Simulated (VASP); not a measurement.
# SnGeTe2 (P4/mmm) in VASP: notebook, part 3 of 3

VASP 6.6.1. Earlier steps stand in the parts before.

### 4 Single point, r2SCAN

This run uses another cell than the first one, of 29.57 Å³/atom, 0.982 times its volume.

POSCAR reads:

```
SnGeTe2
1.0
    4.3714397148      0.0000000000      0.0000000000
    0.0000000000      4.3714397148      0.0000000000
    0.0000000000      0.0000000000      6.1887556336
Ge Te Sn
1 2 1
Direct
    0.0000000000      0.0000000000      0.0000000000
    0.0000000000      0.0000000000      0.5000000000
    0.5000000000      0.5000000000      0.0000000000
    0.5000000000      0.5000000000      0.5000000000
```

INCAR.step1 reads:

```
SYSTEM = SnGeTe2
PREC = Accurate
ENCUT = 520
ISMEAR = -1
SIGMA = 0.02
LREAL = .False.
LASPH = .True.
NELM = 100
NBANDS = 28
GGA = PE
ALGO = Normal
EDIFF = 1E-4
LWAVE = .True.
LCHARG = .False.
```

INCAR.step2 reads:

```
SYSTEM = SnGeTe2
PREC = Accurate
ENCUT = 520
EDIFF = 1E-7
ISMEAR = -1
SIGMA = 0.02
LREAL = .False.
LASPH = .True.
NELM = 100
ALGO = Normal
ISIF = 2
LWAVE = .False.
LCHARG = .False.
METAGGA = R2SCAN
LMIXTAU = .True.
NBANDS = 28
ISTART = 1
```

KPOINTS reads:

```
regular mesh
0
Gamma
  6 6 4
  0 0 0
```

Potentials or basis: VASP PAW PBE potentials, release 64 (Ge_d, Te, Sn_d).

On the command line:

```console
$ cat potpaw_PBE.64/Ge_d/POTCAR potpaw_PBE.64/Te/POTCAR potpaw_PBE.64/Sn_d/POTCAR > POTCAR
$ cp INCAR.step1 INCAR
$ mpirun -np 1 vasp_std > vasp.out
$ cp INCAR.step2 INCAR
$ mpirun -np 1 vasp_std > vasp.out
```

OUTCAR:

```text
SYSTEM = SnGeTe2
   PREC = Accurate
   ENCUT = 520
   EDIFF = 1E-7
   ISMEAR = -1
   LREAL = .False.
   LASPH = .True.
   NELM = 100
   ISIF = 2
   METAGGA = R2SCAN
   ISTART = 1

 ion  position               nearest neighbor table
   1  0.000  0.000  0.000-   3 3.09   3 3.09   3 3.09   3 3.09   2 3.09   2 3.09
   2  0.000  0.000  0.500-   4 3.09   4 3.09   4 3.09   4 3.09   1 3.09   1 3.09
   3  0.500  0.500  0.000-   1 3.09   1 3.09   1 3.09   1 3.09   4 3.09   4 3.09
   4  0.500  0.500  0.500-   2 3.09   2 3.09   2 3.09   2 3.09   3 3.09   3 3.09

  LATTYP: Found a simple tetragonal cell.
 ALAT       =     4.3714397148
 C/A-ratio  =     1.4157248040

  Lattice vectors:

 A1 = (   4.3714397148,   0.0000000000,   0.0000000000)
 A2 = (   0.0000000000,   4.3714397148,   0.0000000000)
 A3 = (   0.0000000000,   0.0000000000,   6.1887556336)

Analysis of symmetry for initial positions (statically):
=====================================================================
 Subroutine PRICEL returns:
 Original cell was already a primitive cell.

 Routine SETGRP: Setting up the symmetry group for a
 simple tetragonal supercell.

 Subroutine GETGRP returns: Found 16 space group operations
 (whereof 16 operations were pure point group operations)
 out of a pool of 16 trial point group operations.

The static configuration has the point symmetry D_4h.

Analysis of symmetry for dynamics (positions and initial velocities):
=====================================================================
 Subroutine PRICEL returns:
 Original cell was already a primitive cell.

 Routine SETGRP: Setting up the symmetry group for a
 simple tetragonal supercell.

 Subroutine GETGRP returns: Found 16 space group operations
 (whereof 16 operations were pure point group operations)
 out of a pool of 16 trial point group operations.

The dynamic configuration has the point symmetry D_4h.

 Subroutine INISYM returns: Found 16 space group operations
 (whereof 16 operations are pure point group operations),
 and found     1 'primitive' translations

[... 115 lines left out ...]
   IALGO  =     38    algorithm
   IMIX   =      4    mixing-type and parameters
     AMIX     =   0.40;   BMIX     =  1.00
     AMIX_MAG =   1.60;   BMIX_MAG =  1.00
  volume/ion in A,a.u.               =      29.57       199.52
  Fermi-wavevector in a.u.,A,eV,Ry     =   1.140628  2.155475 17.701620  1.301032
  Thomas-Fermi vector in A             =   2.277330
   LORBIT       =      0    0 simple, 1 ext, 2 COOP (PROOUT), +10 PAW based schemes
   METAGGA = R2SCAN    functional components
   LHFCALC =     F    Hartree Fock is set to
   AEXX    =    0.0000 exact exchange contribution
   IVDW    =     0    specifies the selected vdW correction
   LEPSILON=     F    determine dielectric tensor
   LRPA    =     F    only Hartree local field effects (RPA)
 non-spin polarized calculation
  energy-cutoff  :      520.00
  volume of cell :      118.26
 maximum number of plane-waves:      3227
 NGX is ok and might be reduce to    36
   NGX = 17   NGY = 17   NGZ = 23

 number of electron      40.0000012 magnetization

 Free energy of the ion-electron system (eV)
  ---------------------------------------------------
  ext. energy  EPLUGINS =         0.00000000
  ---------------------------------------------------
  free energy    TOTEN  =       -89.85036860 eV

  energy without entropy =      -89.84964221  energy(sigma->0) =      -89.85000540

 E-fermi :   6.3909     XC(G=0): -10.1724

 val. band max:        6.3772681826   @ k =   0.5000   0.0000   0.5000
 cond. band min:       6.4049861468   @ k =   0.5000   0.0000   0.5000
 fundamental gap:      0.0277179642
 Fermi energy:         6.3909190300

 k-point     1 :       0.0000    0.0000    0.0000
  band No.  band energies     occupation
      1     -19.6922      2.00000
      2     -19.6908      2.00000
      3     -19.6884      2.00000
      4     -19.6839      2.00000
      5     -19.6839      2.00000
      6     -16.1927      2.00000
[... 733 lines left out ...]
     27      15.2178      0.00000
     28      15.2600      0.00000

 [... further k-points ...]
[... 5 lines left out ...]
  --------------------------------------------------------------------------------------
  -------------------------------------------------------------------------------------
  Total       -0.0285282     -0.0285282     -0.0339516      0.0000000      0.0000000      0.0000000
  in kB       -0.3864847     -0.3864847     -0.4599579      0.0000000      0.0000000      0.0000000
  external PRESSURE =      -0.4109758 kB  Pullay stress =       0.0000000 kB

 VOLUME and BASIS-vectors are now :
 -----------------------------------------------------------------------------
  energy-cutoff  :      520.00
  volume of cell :      118.26
      direct lattice vectors                 reciprocal lattice vectors
     4.371439715  0.000000000  0.000000000     0.228757587  0.000000000  0.000000000
     0.000000000  4.371439715  0.000000000     0.000000000  0.228757587  0.000000000
     0.000000000  0.000000000  6.188755634     0.000000000  0.000000000  0.161583371

 POSITION                                       TOTAL-FORCE (eV/Angst)
 -----------------------------------------------------------------------------------
      0.00000      0.00000      0.00000         0.000000      0.000000      0.000000
      0.00000      0.00000      3.09438         0.000000      0.000000      0.000000
      2.18572      2.18572      0.00000         0.000000      0.000000      0.000000
      2.18572      2.18572      3.09438         0.000000      0.000000      0.000000
 -----------------------------------------------------------------------------------
    total drift:                                0.000000      0.000000      0.000000

  FREE ENERGIE OF THE ION-ELECTRON SYSTEM (eV)
  ---------------------------------------------------
  free  energy   TOTEN  =       -89.8503685999 eV

  energy  without entropy=      -89.8496422088  energy(sigma->0) =      -89.85000540
```

OUTCAR.step1:

```text
SYSTEM = SnGeTe2
   PREC = Accurate
   ENCUT = 520
   ISMEAR = -1
   LREAL = .False.
   LASPH = .True.
[... 973 lines left out ...]
      0.00000      0.00000      3.09438         0.000000      0.000000      0.000000
      2.18572      2.18572      0.00000         0.000000      0.000000      0.000000
      2.18572      2.18572      3.09438         0.000000      0.000000      0.000000
 -----------------------------------------------------------------------------------
    total drift:                                0.000000      0.000000      0.000000

  FREE ENERGIE OF THE ION-ELECTRON SYSTEM (eV)
  ---------------------------------------------------
  free  energy   TOTEN  =       -15.2455756244 eV

  energy  without entropy=      -15.2446158473  energy(sigma->0) =      -15.24509574
```

Wall time 5 min (1 thread of Intel Xeon Platinum 8488C (Sapphire Rapids), shared host); peak memory 0.32 GiB.

Results:

```yaml
Free_energy: -89.8504 eV
Pressure: 0.0 GPa
Band_gap_on_the_k_mesh: 0.03 eV, direct
```

Caveat: the PAW data sets were made with another functional, which shifts forces and pressure a little; spin-orbit coupling is left out, which moves the levels of the heavy elements. A k mesh can miss the band edges.

### 5 Single point, PBE

This run uses another cell than the first one, of 29.57 Å³/atom, 0.982 times its volume.

INCAR reads:

```
SYSTEM = SnGeTe2
ALGO = Normal
EDIFF = 1E-6
ENCUT = 520
GGA = PE
ISIF = 2
ISMEAR = -1
LASPH = .True.
LCHARG = .False.
LREAL = .False.
LWAVE = .False.
NBANDS = 28
NELM = 100
PREC = Accurate
SIGMA = 0.02
```

KPOINTS reads:

```
k-points
0
Gamma
  6 6 4
  0 0 0
```

POSCAR is that of step 4.

On the command line:

```console
$ cat potpaw_PBE.64/Ge_d/POTCAR potpaw_PBE.64/Te/POTCAR potpaw_PBE.64/Sn_d/POTCAR > POTCAR
$ mpirun -np 1 vasp_std > vasp.out
```

It took 82 s on 1 thread of Intel Xeon Platinum 8488C (Sapphire Rapids), shared host; peak memory 0.3 GiB.

The run converged. Its results:

- Free energy: -15.2456 eV
- Pressure: 0.9 GPa
- Band gap on the k mesh: 0.03 eV, direct

Stress tensor (GPa, compression positive):
```
0.81 0.00 0.00
0.00 0.81 0.00
0.00 0.00 0.96
```

Levels at points of the mesh, in eV from the valence-band top:
```csv
k point,band 18,band 19,band 20,band 21,band 22,band 23
"(0.00, 0.00, 0.00)",-2.00,-2.00,-1.99,2.34,3.18,3.19
"(0.50, 0.00, 0.00)",-1.80,-1.33,-0.85,0.57,1.12,1.24
"(0.50, 0.50, 0.00)",-3.69,-3.69,-3.64,2.34,2.34,4.41
"(0.00, 0.00, 0.50)",-2.90,-2.27,-1.92,1.90,2.31,3.11
"(0.50, 0.00, 0.50)",-1.56,-0.67,0.00,0.03,0.04,0.34
"(0.50, 0.50, 0.50)",-4.70,-0.98,-0.51,0.49,1.09,4.95
```

Caveat: spin-orbit coupling is left out, which moves the levels of the heavy elements.

### 6 Summary

| task | level | cell | cutoff (eV) | gap on the mesh (eV) | pressure (GPa) |
| --- | --- | --- | --- | --- | --- |
| single point | PBE | a = 4.397, b = 4.397, c = 6.233 Å, 4 atoms | 520 | 0.04 | 0.0 |
| relaxation of cell and atoms | PBE | relaxed from a = 4.032, b = 4.032, c = 5.702 Å, 4 atoms | 600 | 0.04 | 0.0 |
| single point | r2SCAN | a = 4.371, b = 4.371, c = 6.189 Å, 4 atoms | 520 | 0.03 | 0.0 |
| single point | PBE | a = 4.371, b = 4.371, c = 6.189 Å, 4 atoms | 520 | 0.03 | 0.9 |

Alike in all rows: potentials or basis VASP PAW PBE potentials, release 64 (Ge_d, Te, Sn_d); no spin polarisation; k mesh 6 × 6 × 4; smearing fermi-dirac 0.02 eV.

Caveats: spin-orbit coupling is left out, which moves the levels of the heavy elements; the volume moved by over 15 % at a fixed basis, so the end points are rough (some runs); the PAW data sets were made with another functional, which shifts forces and pressure a little (some runs).

Absolute energies hang on the potentials; compare differences alone.
